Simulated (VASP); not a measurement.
A run of VASP 6.6.1 is set up as follows.

INCAR

```
SYSTEM = HClF2
PREC = Accurate
ENCUT = 520
EDIFF = 1E-6
ISMEAR = 0
SIGMA = 0.02
LREAL = .FALSE.
LASPH = .TRUE.
NELM = 100
ALGO = Normal
ISIF = 2
LWAVE = .FALSE.
LCHARG = .FALSE.
GGA = PE
IVDW = 12
NBANDS = 19
```

The input KPOINTS:

```
Automatic mesh
0
G
  12 12 6
  0 0 0
```

File POSCAR:

```
HClF2
1.0
    3.9008956138      0.0000000000      0.0000000000
   -1.9504478069      3.3782746991      0.0000000000
    0.0000000000      0.0000000000      6.0565532390
H Cl F
1 1 2
Direct
    0.0000000000      0.0000000000      0.5000000000
    0.0000000000      0.0000000000      0.0000000000
    0.0000000000      0.0000000000      0.3128153221
    0.0000000000      0.0000000000      0.6871846779
```

Potentials or basis: VASP PAW PBE potentials, release 64 (H, Cl, F).

The run is started by

```bash
$ cat potpaw_PBE.64/H/POTCAR potpaw_PBE.64/Cl/POTCAR potpaw_PBE.64/F/POTCAR > POTCAR
$ mpirun -np 1 vasp_std > vasp.out
```

Question: What does it give for the pressure?

Answer: -0.4 GPa.

Question: What does it give for the largest force?

Answer: 0.082 eV/Å.

Forces in eV/Å, atoms in the order of the input:
```
H    0.000  0.000  0.000
Cl   0.000  0.000  0.000
F    0.000  0.000 -0.082
F    0.000  0.000  0.082
```

The PBE+D3(BJ) single point behind this (4 atoms in its input) took 46 s of wall time on one MPI rank of Intel Xeon 6975P-C (Granite Rapids). The host was shared with other jobs, which can slow a run.
